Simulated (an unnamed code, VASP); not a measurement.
One calculation of CsMoPd, two programs

```
Cs Mo Pd
1.0
     3.60942    0.00000    0.00000
     0.00000    3.60942    0.00000
     0.00000    0.00000   13.14262
Cs Mo Pd
2 2 2
Direct
  0.50000 0.00000 0.22929
  0.00000 0.50000 0.77071
  0.50000 0.00000 0.51174
  0.00000 0.50000 0.48826
  0.00000 0.00000 0.00000
  0.50000 0.50000 0.00000
```

Alike in both runs: functional PBE; k mesh 4 × 4 × 2; occupations gaussian, width 0.1 eV; no spin polarisation.

The unnamed code relaxed the structure, and its values are those at the end. VASP's run is a single point on that final structure, the one shown.

```csv
,VASP,unnamed code
version,VASP 6.6.1,unnamed code
potentials or method,"VASP PAW PBE potentials, release 64 (Cs_sv, Mo_sv, Pd)","scalar-relativistic, plane waves, PAW"
plane-wave cutoff (eV),520,420
valence electrons in the cell,66,82
```

The unnamed code gave:

```
gap on the k mesh at the Fermi level (eV) : none
pressure (GPa)                            : 0.2
rms of the force components (eV/Å)        : 0.008
```

Which values does VASP return?

gap on the k mesh at the Fermi level (eV): none; pressure (GPa): 0.2; rms of the force components (eV/Å): 0.011.

A gap of «none» marks a metal or a gap that the smearing closes. With one functional, cell and mesh, what is left measures potentials, basis and numerics. VASP's potentials hold 66 valence electrons a cell and the unnamed code's 82, so a difference there can come from the potentials and not from the codes.

The k mesh is coarse, so the values compare programs but aren't converged. Neither program's run includes spin-orbit coupling.

Run times:

- unnamed code: 73 s of wall time on 1 thread of an AMD EPYC 9R45 (Zen 5), started by `dft run input.yaml --threads 1 --pin off --max-ram 2560MiB --backend cpu --events-out ev --progress --plain --runs-dir out`.

Each time is that of a single run on a host shared with other jobs, which can slow it. The unnamed code's time covers its whole relaxation, of 28 steps. The unnamed code was a development build. These times show the scale of the cost.
